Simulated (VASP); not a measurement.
# Nb2GaP3 (Cmmm) in VASP: single point with PBE

Aim: the single point of Nb2GaP3 with PBE.

Program: VASP 6.6.1. These are calculated values, not measurements. Logs are shortened: lines on timing, memory, paths and dates and some standing lists are left out, and cuts for length are marked.

### 1 The cell of the first run

The structure is orthorhombic, space group Cmmm (No. 65). The conventional cell has a = 4.716 Å, b = 8.289 Å, c = 6.131 Å, α = 90.00°, β = 90.00°, γ = 90.00°. Within 3.1 Å of Nb (site symmetry 2/m) lie 2 Nb at 2.36 Å. Ga (site symmetry mmm) has 4 P at 2.07 to 2.36 Å within 2.7 Å. P (site symmetry m2m) has 1 Ga at 2.07 Å and 3 P at 2.08 to 2.36 Å within 2.7 Å. P (site symmetry mmm) has 2 P at 2.08 Å and 2 Ga at 2.36 Å within 2.8 Å.

The cell was generated, and may not be a known phase.

### 2 Single point, PBE

File INCAR:

```
SYSTEM = Nb2GaP3
ALGO = Normal
EDIFF = 1E-7
ENCUT = 520
GGA = PE
ISIF = 2
ISMEAR = 0
LASPH = .TRUE.
LCHARG = .FALSE.
LREAL = .FALSE.
LWAVE = .FALSE.
NBANDS = 36
NELM = 100
PREC = Accurate
SIGMA = 0.1
```

File KPOINTS:

```
k-points
0
G
  4 4 4
  0 0 0
```

File POSCAR:

```
Nb2GaP3
1.0
    2.3577966300     -4.1445124300      0.0000000000
    2.3577966300      4.1445124300      0.0000000000
    0.0000000000      0.0000000000      6.1313463100
Nb Ga P
2 1 3
Direct
    0.0000000000      0.5000000000      0.5000000000
    0.5000000000      0.0000000000      0.5000000000
    0.5000000000      0.5000000000      0.0000000000
    0.7494349800      0.2505650200      0.0000000000
    0.2505650200      0.7494349800      0.0000000000
    0.0000000000      0.0000000000      0.0000000000
```

Potentials or basis: VASP PAW PBE potentials, release 64 (Nb_sv, Ga_d, P).

Run with:

```bash
$ cat potpaw_PBE.64/Nb_sv/POTCAR potpaw_PBE.64/Ga_d/POTCAR potpaw_PBE.64/P/POTCAR > POTCAR
$ mpirun -np 1 vasp_std > vasp.out
```

OUTCAR:

```text
SYSTEM = Nb2GaP3
   EDIFF = 1E-7
   ENCUT = 520
   GGA = PE
   ISIF = 2
   ISMEAR = 0
   LASPH = .TRUE.
   LREAL = .FALSE.
   NELM = 100
   PREC = Accurate

 ion  position               nearest neighbor table
   1  0.000  0.500  0.500-   2 2.36   2 2.36
   2  0.500  0.000  0.500-   1 2.36   1 2.36
   3  0.500  0.500  0.000-   4 2.07   5 2.07   6 2.36   6 2.36
   4  0.749  0.251  0.000-   3 2.07   6 2.08   5 2.36   5 2.36
   5  0.251  0.749  0.000-   3 2.07   6 2.08   4 2.36   4 2.36
   6  0.000  0.000  0.000-   4 2.08   5 2.08   3 2.36   3 2.36

  LATTYP: Found a base centered orthorhombic cell.
 ALAT       =     4.7155932600
 B/A-ratio  =     1.7577904630
 C/A-ratio  =     1.3002279823

  Lattice vectors:

 A1 = (   2.3577966300,  -4.1445124300,   0.0000000000)
 A2 = (   2.3577966300,   4.1445124300,   0.0000000000)
 A3 = (   0.0000000000,   0.0000000000,   6.1313463100)

Analysis of symmetry for initial positions (statically):
=====================================================================
 Subroutine PRICEL returns:
 Original cell was already a primitive cell.

 Routine SETGRP: Setting up the symmetry group for a
 base centered orthorhombic supercell.

 Subroutine GETGRP returns: Found  8 space group operations
 (whereof  8 operations were pure point group operations)
 out of a pool of  8 trial point group operations.

The static configuration has the point symmetry D_2h.

Analysis of symmetry for dynamics (positions and initial velocities):
=====================================================================
 Subroutine PRICEL returns:
 Original cell was already a primitive cell.

 Routine SETGRP: Setting up the symmetry group for a
 base centered orthorhombic supercell.

 Subroutine GETGRP returns: Found  8 space group operations
 (whereof  8 operations were pure point group operations)
 out of a pool of  8 trial point group operations.

The dynamic configuration has the point symmetry D_2h.

 Subroutine INISYM returns: Found  8 space group operations
 (whereof  8 operations are pure point group operations),
 and found     1 'primitive' translations

----------------------------------------------------------------------------------------

                                     Primitive cell

  volume of cell :     119.8300

  direct lattice vectors                    reciprocal lattice vectors
     2.357796630 -4.144512430  0.000000000     0.212062395 -0.120641453  0.000000000
     2.357796630  4.144512430  0.000000000     0.212062395  0.120641453  0.000000000
     0.000000000  0.000000000  6.131346310     0.000000000  0.000000000  0.163096317

  length of vectors
     4.768247920  4.768247920  6.131346310     0.243977088  0.243977088  0.163096317

  position of ions in fractional coordinates (direct lattice)
     0.000000000  0.500000000  0.500000000
     0.500000000  0.000000000  0.500000000
     0.500000000  0.500000000  0.000000000
     0.749434980  0.250565020  0.000000000
     0.250565020  0.749434980  0.000000000
     0.000000000  0.000000000  0.000000000

  ion indices of the primitive-cell ions
   primitive index   ion index
                 1           1
                 2           2
                 3           3
                 4           4
                 5           5
                 6           6

----------------------------------------------------------------------------------------

 KPOINTS: k-points

Automatic generation of k-mesh.
 Grid dimensions read from file:
 generate k-points for:    4    4    4

 Generating k-lattice:

  Cartesian coordinates                     Fractional coordinates (reciprocal lattice)
     0.053015599 -0.030160363  0.000000000     0.250000000  0.000000000  0.000000000
     0.053015599  0.030160363  0.000000000     0.000000000  0.250000000  0.000000000
     0.000000000  0.000000000  0.040774079     0.000000000  0.000000000  0.250000000

  Length of vectors
     0.060994272  0.060994272  0.040774079

  Shift w.r.t. Gamma in fractional coordinates (k-lattice)
     0.000000000  0.000000000  0.000000000

 Subroutine IBZKPT returns following result:
 ===========================================

 Found     21 irreducible k-points:

 Following reciprocal coordinates:
            Coordinates               Weight
  0.000000  0.000000  0.000000      1.000000
  0.250000  0.000000  0.000000      4.000000
  0.500000  0.000000  0.000000      2.000000
  0.250000  0.250000  0.000000      2.000000
  0.500000  0.250000  0.000000      4.000000
 -0.250000  0.250000  0.000000      2.000000
[... 13 lines left out ...]
 -0.250000  0.250000  0.500000      2.000000
  0.500000  0.500000  0.500000      1.000000
   k-points           NKPTS =     21   k-points in BZ     NKDIM =     21   number of bands    NBANDS=     36
   number of dos      NEDOS =    301   number of ions     NIONS =      6
   total plane-waves  NPLWV =  62208
   dimension x,y,z NGX =    36 NGY =   36 NGZ =   48
   dimension x,y,z NGXF=    72 NGYF=   72 NGZF=   96
   ions per type =               2   1   3
   NGX,Y,Z   is equivalent  to a cutoff of  12.55, 12.55, 13.01 a.u.
   NGXF,Y,Z  is equivalent  to a cutoff of  25.10, 25.10, 26.03 a.u.
 SYSTEM =  Nb2GaP3
   PREC   = accura    normal or accurate (medium, high low for compatibility)
   ISTART =      0    job   : 0-new  1-cont  2-samecut
   ICHARG =      2    charge: 1-file 2-atom 10-const
   ISPIN  =      1    spin polarized calculation?
   LNONCOLLINEAR =      F non collinear calculations
   LSORBIT =      F    spin-orbit coupling
   LASPH  =      T    aspherical Exc in radial PAW
   ENCUT  =  520.0 eV  38.22 Ry    6.18 a.u.   8.87  8.87 11.40*2*pi/ulx,y,z
   NELM   =    100;   NELMIN=  2; NELMDL= -5     # of ELM steps
   EDIFF  = 0.1E-06   stopping-criterion for ELM
   LREAL  =      F    real-space projection
   EDIFFG = 0.1E-05   stopping-criterion for IOM
   NSW    =      0    number of steps for IOM
   IBRION =     -1    ionic relax: 0-MD 1-quasi-New 2-CG
   NFREE  =      0    steps in history (QN), initial steepest desc. (CG)
   ISIF   =      2    stress and relaxation
   ISYM   =      2    0-nonsym 1-usesym 2-fastsym
   POTIM  = 0.5000    time-step for ionic-motion
   TEBEG  =    0.0;   TEEND  =   0.0 temperature during run
   PSTRESS=    0.0 pullay stress
   NELECT =      54.0000    total number of electrons
   NUPDOWN=      -1.0000    fix difference up-down
   EMIN   =  10.00;   EMAX   =-10.00  energy-range for DOS
   EFERMI =   0.00;   METHOD = LEGACY
   ISMEAR =     0;   SIGMA  =   0.10  broadening in eV -4-tet -1-fermi 0-gaus
   EFERMI_NEDOS =   21; number of points for ismear=-14 and -15
   IALGO  =     38    algorithm
   IMIX   =      4    mixing-type and parameters
     AMIX     =   0.40;   BMIX     =  1.00
     AMIX_MAG =   1.60;   BMIX_MAG =  1.00
  volume/ion in A,a.u.               =      19.97       134.78
  Fermi-wavevector in a.u.,A,eV,Ry     =   1.255117  2.371827 21.433511  1.575319
  Thomas-Fermi vector in A             =   2.388889
   LORBIT       =      0    0 simple, 1 ext, 2 COOP (PROOUT), +10 PAW based schemes
   GGA     = PE    functional components
   LHFCALC =     F    Hartree Fock is set to
   AEXX    =    0.0000 exact exchange contribution
   IVDW    =     0    specifies the selected vdW correction
   LEPSILON=     F    determine dielectric tensor
   LRPA    =     F    only Hartree local field effects (RPA)
 non-spin polarized calculation
 Gauss-broadening in eV      SIGMA  =   0.10
  energy-cutoff  :      520.00
  volume of cell :      119.83
 maximum number of plane-waves:      3244
   NGX = 17   NGY = 17   NGZ = 23

 number of electron      54.0000013 magnetization

 Free energy of the ion-electron system (eV)
  ---------------------------------------------------
  ext. energy  EPLUGINS =         0.00000000
  ---------------------------------------------------
  free energy    TOTEN  =       -31.22928901 eV

  energy without entropy =      -31.18833824  energy(sigma->0) =      -31.20881363

 E-fermi :   7.2776     XC(G=0): -10.4524

 val. band max:        7.2589574244   @ k =   0.5000   0.5000   0.0000
 cond. band min:       7.2848582204   @ k =   0.5000   0.0000   0.2500
 fundamental gap:      0.0259007960
 Fermi energy:         7.2776312833

 k-point     1 :       0.0000    0.0000    0.0000
  band No.  band energies     occupation
      1     -48.2796      2.00000
      2     -47.5494      2.00000
      3     -25.9664      2.00000
      4     -24.3062      2.00000
      5     -24.2871      2.00000
      6     -23.7507      2.00000
[... 28 lines left out ...]
     35      12.3077      0.00000
     36      12.4661      0.00000

 k-point     2 :       0.2500    0.0000    0.0000
  band No.  band energies     occupation
      1     -48.1797      2.00000
      2     -47.6639      2.00000
      3     -25.4570      2.00000
      4     -24.2276      2.00000
      5     -24.2128      2.00000
      6     -23.8339      2.00000
[... 28 lines left out ...]
     35      10.3545      0.00000
     36      11.0156      0.00000

 k-point     3 :       0.5000    0.0000    0.0000
  band No.  band energies     occupation
      1     -47.9291      2.00000
      2     -47.9291      2.00000
      3     -24.1521      2.00000
      4     -24.1518      2.00000
      5     -24.0331      2.00000
      6     -24.0331      2.00000
[... 28 lines left out ...]
     35       8.7734      0.00000
     36       8.9070      0.00000
[... 625 lines left out ...]
 k-point    20 :      -0.2500    0.2500    0.5000
  band No.  band energies     occupation
      1     -48.2793      2.00000
      2     -47.5496      2.00000
      3     -25.9674      2.00000
      4     -24.3058      2.00000
      5     -24.2972      2.00000
      6     -23.7465      2.00000
[... 28 lines left out ...]
     35      11.0850      0.00000
     36      12.2969      0.00000

 k-point    21 :       0.5000    0.5000    0.5000
  band No.  band energies     occupation
      1     -48.2789      2.00000
      2     -47.5499      2.00000
      3     -25.9683      2.00000
      4     -24.3072      2.00000
      5     -24.3049      2.00000
      6     -23.7471      2.00000
[... 28 lines left out ...]
     35      10.6792      0.00000
     36      10.7253      0.00000

------------------------ aborting loop because EDIFF is reached ----------------------------------------

  FORCE on cell =-STRESS in cart. coord.  units (eV):
  Direction    XX          YY          ZZ          XY          YZ          ZX
  --------------------------------------------------------------------------------------
  -------------------------------------------------------------------------------------
  Total       12.4081328     24.3287030    -12.0320650     -0.0000000      0.0000000      0.0000000
  in kB      165.9019087    325.2849037   -160.8737254     -0.0000000      0.0000000      0.0000000
  external PRESSURE =     110.1043623 kB  Pullay stress =       0.0000000 kB

 VOLUME and BASIS-vectors are now :
 -----------------------------------------------------------------------------
  energy-cutoff  :      520.00
  volume of cell :      119.83
      direct lattice vectors                 reciprocal lattice vectors
     2.357796630 -4.144512430  0.000000000     0.212062395 -0.120641453  0.000000000
     2.357796630  4.144512430  0.000000000     0.212062395  0.120641453  0.000000000
     0.000000000  0.000000000  6.131346310     0.000000000  0.000000000  0.163096317

 POSITION                                       TOTAL-FORCE (eV/Angst)
 -----------------------------------------------------------------------------------
      1.17890      2.07226      3.06567        -0.000000      0.000000      0.000000
      1.17890     -2.07226      3.06567        -0.000000      0.000000      0.000000
      2.35780      0.00000      0.00000        -0.000000      0.000000      0.000000
      2.35780     -2.06757      0.00000        -0.000000     -1.395599      0.000000
      2.35780      2.06757      0.00000        -0.000000      1.395599      0.000000
      0.00000      0.00000      0.00000         0.000000      0.000000      0.000000
 -----------------------------------------------------------------------------------
    total drift:                                0.000000      0.000000      0.000000

  FREE ENERGIE OF THE ION-ELECTRON SYSTEM (eV)
  ---------------------------------------------------
  free  energy   TOTEN  =       -31.2292890092 eV

  energy  without entropy=      -31.1883382443  energy(sigma->0) =      -31.20881363
```

Wall time 2.1 min (1 thread of Intel Xeon 8481C, shared host); peak memory 0.28 GiB.

Results:

```
Free energy            : -31.2293 eV
Pressure               : 11.0 GPa
Largest force          : 1.396 eV/Å
Band gap on the k mesh : zero (bands 27 and 28 overlap by 0.68 eV)
```

Forces on the atoms (eV/Å):
```
Nb   0.000  0.000  0.000
Nb   0.000  0.000  0.000
Ga   0.000  0.000  0.000
P    0.000 -1.396  0.000
P    0.000  1.396  0.000
P    0.000  0.000  0.000
```

Levels at points of the mesh, in eV from the Fermi level:
```csv
k point,band 23,band 24,band 25,band 26,band 27,band 28,band 29,band 30,band 31,band 32
"(0.00, 0.00, 0.00)",-3.52,-2.98,-2.52,-0.59,-0.59,0.23,1.19,1.38,1.94,2.96
"(0.50, 0.00, 0.00)",-1.10,-1.09,-0.72,-0.63,-0.57,0.40,0.47,0.66,0.67,0.68
"(0.50, 0.50, 0.00)",-2.47,-1.43,-0.70,-0.03,-0.02,0.15,0.93,1.17,1.31,1.71
"(0.00, 0.00, 0.50)",-3.15,-2.69,-2.23,-0.35,-0.11,0.24,0.92,1.49,1.65,2.78
"(0.50, 0.00, 0.50)",-1.32,-1.22,-1.03,-0.13,-0.02,0.25,0.43,0.46,0.51,0.72
"(0.50, 0.50, 0.50)",-2.54,-1.43,-1.35,-0.99,0.15,0.62,0.78,1.19,1.48,2.14
```

Caveat: the k points lie up to 0.38 Å⁻¹ apart, too coarse for converged energies and pressures of a metal; forces of over 1 eV/Å act on the atoms, so gaps and moduli don't describe the material at rest.

The gap in the log of VASP goes by the Fermi energy; the results here count the filled bands.